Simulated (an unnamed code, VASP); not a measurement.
**ZrH in VASP and in the unnamed code**

```
Zr H
1.0
     3.19028    0.00000    0.00000
     0.00000    3.19028    0.00000
     0.00000    0.00000    4.99051
Zr H
2 2
Direct
  0.00000 0.50000 0.00000
  0.50000 0.00000 0.50000
  0.00000 0.00000 0.75000
  0.00000 0.00000 0.25000
```

Alike in both runs: functional PBEsol; k mesh 14 × 14 × 8; occupations gaussian, width 0.1 eV; no spin polarisation.

The unnamed code relaxed the structure, and its values are those at the end. VASP's run is a single point on that final structure, the one shown.

```csv
,VASP,unnamed code
version,VASP 6.6.1,unnamed code
potentials or method,"VASP PAW PBE potentials, release 64 (Zr_sv, H), cutoff 520 eV","scalar-relativistic, plane waves, PAW"
valence electrons in the cell,26,26
```

|  | VASP | unnamed code | unnamed code less VASP |
| --- | --- | --- | --- |
| gap on the k mesh at the Fermi level (eV) | none | none | - |
| pressure (GPa) | 0.1 | 0.0 | -0.04 |

VASP's potentials were made for PBE, not for PBEsol. A gap of «none» marks a metal or a gap that the smearing closes. With one functional, cell and mesh, what is left measures potentials, basis and numerics.

Time and hardware:

- unnamed code: 38 s of wall time on 1 thread of an Arm Neoverse V2, started by `dft run input.yaml --threads 1 --pin off --max-ram 3072MiB --backend cpu --events-out ev --progress --plain --runs-dir out`.

Each run was timed once on a host shared with other jobs, which can slow it. The unnamed code's time covers its whole relaxation, of 5 steps. The unnamed code was a development build. These times show the scale of the cost.
